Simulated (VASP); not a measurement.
# Si2Mo in VASP: notebook, part 2 of 3

VASP 6.6.1. Earlier steps stand in the parts before.

**4. Relaxation of shape and atoms at fixed volume, PBE (13.85 Å³/atom)**

This run uses another cell than the first one, of 13.85 Å³/atom.

Input file INCAR:

```
ALGO = Normal
EDIFF = 1E-7
EDIFFG = -0.01
ENCUT = 600
GGA = PE
IBRION = 2
ISIF = 4
ISMEAR = 0
LASPH = True
LCHARG = False
LREAL = False
LWAVE = False
NELM = 60
NSW = 60
PREC = Accurate
SIGMA = 0.05
```

Input file KPOINTS:

```
k-points
0
Gamma
  14 14 14
```

Input file POSCAR:

```
Si2Mo
1.0
   -1.6191717058      1.6191717058      3.9626373594
    1.6191717058     -1.6191717058      3.9626373594
    1.6191717058      1.6191717058     -3.9626373594
Si Mo
2 1
Direct
    0.3351149525      0.3351149525      0.0000000000
    0.6648850475      0.6648850475      0.0000000000
    0.0000000000      0.0000000000      0.0000000000
```

Potentials or basis: VASP PAW PBE potentials, release 64 (Si, Mo_sv).

Started as:

```
$ cat potpaw_PBE.64/Si/POTCAR potpaw_PBE.64/Mo_sv/POTCAR > POTCAR
$ mpirun -np 1 vasp_std > vasp.out
```

OUTCAR:

```text
EDIFF = 1E-7
   EDIFFG = -0.01
   ENCUT = 600
   GGA = PE
   IBRION = 2
   ISIF = 4
   ISMEAR = 0
   LASPH = True
   LREAL = False
   NELM = 60
   NSW = 60
   PREC = Accurate

 ion  position               nearest neighbor table
   1  0.335  0.335  0.000-   2 2.61   3 2.64   3 2.64   3 2.64   3 2.64   3 2.66   2 2.66   2 2.66
                             2 2.66   2 2.66
   2  0.665  0.665  0.000-   1 2.61   3 2.64   3 2.64   3 2.64   3 2.64   3 2.66   1 2.66   1 2.66
                             1 2.66   1 2.66
   3  0.000  0.000  0.000-   2 2.64   2 2.64   2 2.64   1 2.64   2 2.64   1 2.64   1 2.64   1 2.64
                             1 2.66   2 2.66

  LATTYP: Found a body centered tetragonal cell.
 ALAT       =     3.2383434116
 C/A-ratio  =     2.4473237429

  Lattice vectors:

 A1 = (  -1.6191717058,   1.6191717058,   3.9626373594)
 A2 = (   1.6191717058,  -1.6191717058,   3.9626373594)
 A3 = (   1.6191717058,   1.6191717058,  -3.9626373594)

Analysis of symmetry for initial positions (statically):
=====================================================================
 Subroutine PRICEL returns:
 Original cell was already a primitive cell.

 Routine SETGRP: Setting up the symmetry group for a
 body centered tetragonal supercell.

 Subroutine GETGRP returns: Found 16 space group operations
 (whereof 16 operations were pure point group operations)
 out of a pool of 16 trial point group operations.

The static configuration has the point symmetry D_4h.

Analysis of symmetry for dynamics (positions and initial velocities):
=====================================================================
 Subroutine PRICEL returns:
 Original cell was already a primitive cell.

 Routine SETGRP: Setting up the symmetry group for a
 body centered tetragonal supercell.

 Subroutine GETGRP returns: Found 16 space group operations
 (whereof 16 operations were pure point group operations)
 out of a pool of 16 trial point group operations.

The dynamic configuration has the point symmetry D_4h.

 Subroutine INISYM returns: Found 16 space group operations
 (whereof 16 operations are pure point group operations),
 and found     1 'primitive' translations

----------------------------------------------------------------------------------------

                                     Primitive cell

  volume of cell :      41.5557

  direct lattice vectors                    reciprocal lattice vectors
    -1.619171706  1.619171706  3.962637359     0.000000000  0.308799862  0.126178591
     1.619171706 -1.619171706  3.962637359     0.308799862  0.000000000  0.126178591
     1.619171706  1.619171706 -3.962637359     0.308799862  0.308799862  0.000000000

  length of vectors
     4.576672248  4.576672248  4.576672248     0.333584160  0.333584160  0.436708954

  position of ions in fractional coordinates (direct lattice)
     0.335114952  0.335114952  0.000000000
     0.664885048  0.664885048  0.000000000
     0.000000000  0.000000000  0.000000000

  ion indices of the primitive-cell ions
   primitive index   ion index
                 1           1
                 2           2
                 3           3

----------------------------------------------------------------------------------------

 KPOINTS: k-points

Automatic generation of k-mesh.
 Grid dimensions read from file:
[... 61 lines left out ...]
   LSORBIT =      F    spin-orbit coupling
   LASPH  =      T    aspherical Exc in radial PAW
   ENCUT  =  600.0 eV  44.10 Ry    6.64 a.u.   9.14  9.14  9.14*2*pi/ulx,y,z
   NELM   =     60;   NELMIN=  2; NELMDL= -5     # of ELM steps
   EDIFF  = 0.1E-06   stopping-criterion for ELM
   LREAL  =      F    real-space projection
   EDIFFG = -.1E-01   stopping-criterion for IOM
   NSW    =     60    number of steps for IOM
   IBRION =      2    ionic relax: 0-MD 1-quasi-New 2-CG
   NFREE  =      1    steps in history (QN), initial steepest desc. (CG)
   ISIF   =      4    stress and relaxation
   ISYM   =      2    0-nonsym 1-usesym 2-fastsym
   POTIM  = 0.5000    time-step for ionic-motion
   TEBEG  =    0.0;   TEEND  =   0.0 temperature during run
   PSTRESS=    0.0 pullay stress
   NELECT =      22.0000    total number of electrons
   NUPDOWN=      -1.0000    fix difference up-down
   EMIN   =  10.00;   EMAX   =-10.00  energy-range for DOS
   EFERMI =   0.00;   METHOD = LEGACY
   ISMEAR =     0;   SIGMA  =   0.05  broadening in eV -4-tet -1-fermi 0-gaus
   EFERMI_NEDOS =   21; number of points for ismear=-14 and -15
   IALGO  =     38    algorithm
   IMIX   =      4    mixing-type and parameters
     AMIX     =   0.40;   BMIX     =  1.00
     AMIX_MAG =   1.60;   BMIX_MAG =  1.00
  volume/ion in A,a.u.               =      13.85        93.48
  Fermi-wavevector in a.u.,A,eV,Ry     =   1.324359  2.502675 23.863617  1.753926
  Thomas-Fermi vector in A             =   2.453899
   LORBIT       =      0    0 simple, 1 ext, 2 COOP (PROOUT), +10 PAW based schemes
   GGA     = PE    functional components
   LHFCALC =     F    Hartree Fock is set to
   AEXX    =    0.0000 exact exchange contribution
   IVDW    =     0    specifies the selected vdW correction
   LEPSILON=     F    determine dielectric tensor
   LRPA    =     F    only Hartree local field effects (RPA)
 conjugate gradient relaxation of ions
 non-spin polarized calculation
 Gauss-broadening in eV      SIGMA  =   0.05
  energy-cutoff  :      600.00
  volume of cell :       41.56
 maximum number of plane-waves:      1436
 NGX is ok and might be reduce to    40

--------------------------------------- Ionic step        1  -------------------------------------------

 number of electron      21.9999999 magnetization

 Free energy of the ion-electron system (eV)
  ---------------------------------------------------
  ext. energy  EPLUGINS =         0.00000000
  ---------------------------------------------------
  free energy    TOTEN  =       -23.25204431 eV

  energy without entropy =      -23.25153935  energy(sigma->0) =      -23.25179183

------------------------ aborting loop because EDIFF is reached ----------------------------------------

  FORCE on cell =-STRESS in cart. coord.  units (eV):
  Direction    XX          YY          ZZ          XY          YZ          ZX
  --------------------------------------------------------------------------------------
  -------------------------------------------------------------------------------------
  Total       -0.9473387     -0.9473387     -1.0879414      0.0000000      0.0000000      0.0000000
  in kB      -36.5246233    -36.5246233    -41.9455574      0.0000000      0.0000000      0.0000000
  external PRESSURE =     -38.3316013 kB  Pullay stress =       0.0000000 kB
[... 98 lines left out ...]
--------------------------------------- Ionic step        4  -------------------------------------------

 number of electron      21.9999999 magnetization

 Free energy of the ion-electron system (eV)
  ---------------------------------------------------
  ext. energy  EPLUGINS =         0.00000000
  ---------------------------------------------------
  free energy    TOTEN  =       -23.25221278 eV

  energy without entropy =      -23.25170746  energy(sigma->0) =      -23.25196012

 E-fermi :  11.8161     XC(G=0): -12.2746

 val. band max:       11.8154286583   @ k =  -0.4286  -0.4286   0.3571
 cond. band min:      11.8229857950   @ k =  -0.4286  -0.4286   0.4286
 fundamental gap:      0.0075571367
 Fermi energy:        11.8161296156

 k-point     1 :       0.0000    0.0000    0.0000
  band No.  band energies     occupation
      1     -48.9850      2.00000
      2     -23.1109      2.00000
      3     -23.0584      2.00000
      4     -23.0584      2.00000
      5      -1.3860      2.00000
      6       5.5879      2.00000
      7       8.3432      2.00000
      8       8.8742      2.00000
      9       9.2476      2.00000
     10       9.2476      2.00000
     11      12.1122      0.00000
     12      14.7333      0.00000
     13      15.1019      0.00000
     14      15.1635      0.00000
[... 401 lines left out ...]
      2     -23.1905      2.00000
      3     -23.0986      2.00000
      4     -23.0866      2.00000
      5       0.4707      2.00000
      6       4.5395      2.00000
      7       6.8468      2.00000
      8       8.4966      2.00000
      9       9.2398      2.00000
     10       9.6056      2.00000
     11      10.0837      2.00000
     12      13.5417      0.00000
     13      13.9586      0.00000
     14      15.2798      0.00000
     15      16.4172      0.00000

 [... further k-points ...]

------------------------ aborting loop because EDIFF is reached ----------------------------------------

  FORCE on cell =-STRESS in cart. coord.  units (eV):
  Direction    XX          YY          ZZ          XY          YZ          ZX
  --------------------------------------------------------------------------------------
  -------------------------------------------------------------------------------------
  Total       -0.9778167     -0.9778167     -0.9755715      0.0000000      0.0000000      0.0000000
  in kB      -37.6996993    -37.6996993    -37.6131357      0.0000000      0.0000000      0.0000000
  external PRESSURE =     -37.6708448 kB  Pullay stress =       0.0000000 kB
[... 18 lines left out ...]
  FREE ENERGIE OF THE ION-ELECTRON SYSTEM (eV)
  ---------------------------------------------------
  free  energy   TOTEN  =       -23.2522127800 eV

  energy  without entropy=      -23.2517074592  energy(sigma->0) =      -23.25196012

 reached required accuracy - stopping structural energy minimisation
```

CONTCAR:

```text
Si2Mo
   1.00000000000000
    -1.6199569587257028    1.6199569587257028    3.9587966173457887
     1.6199569587257028   -1.6199569587257028    3.9587966173457887
     1.6199569587257028    1.6199569587257028   -3.9587966173457887
  Si              Mo
     2     1
Direct
     0.3354113474183460    0.3354113474183460    0.0000000000000000
     0.6645886525816541    0.6645886525816541    0.0000000000000000
     1.0000000000000000    1.0000000000000000    1.0000000000000000

  0.00000000E+00  0.00000000E+00  0.00000000E+00
  0.00000000E+00  0.00000000E+00  0.00000000E+00
  0.00000000E+00  0.00000000E+00  0.00000000E+00
```

Wall time 15 min (1 thread of AMD EPYC 7R43 (Zen 3), shared host); peak memory 0.35 GiB.

What came out:

* Free energy: -23.2522 eV
* Energy gained by relaxing: 0.1 meV/atom
* Ionic steps: 4
* Pressure after relaxing: -3.8 GPa
* Band gap on the k mesh: zero (bands 11 and 12 overlap by 0.93 eV)

Step by step:
```tsv
step	energy change (eV)	largest force (eV/Å)	pressure (GPa)	volume (Å³)
1	0.0000	0.0422	-3.83	41.56
2	-0.0001	0.0049	-3.76	41.56
3	-0.0002	0.0123	-3.77	41.56
4	-0.0002	0.0004	-3.77	41.56
```

Final structure:
```cif
data_structure
_symmetry_space_group_name_H-M 'P 1'
_symmetry_Int_Tables_number 1
_cell_length_a 4.5739
_cell_length_b 4.5739
_cell_length_c 4.5739
_cell_angle_alpha 138.514
_cell_angle_beta 138.514
_cell_angle_gamma 60.116
_cell_volume 41.56
loop_
_atom_site_label
_atom_site_type_symbol
_atom_site_fract_x
_atom_site_fract_y
_atom_site_fract_z
_atom_site_occupancy
Si1 Si 0.33541 0.33541 0.00000 1
Si2 Si 0.66459 0.66459 0.00000 1
Mo1 Mo 0.00000 0.00000 0.00000 1
```

(Part 2 of 3 ends here.)

The gap in the log of VASP goes by the Fermi energy; the results here count the filled bands.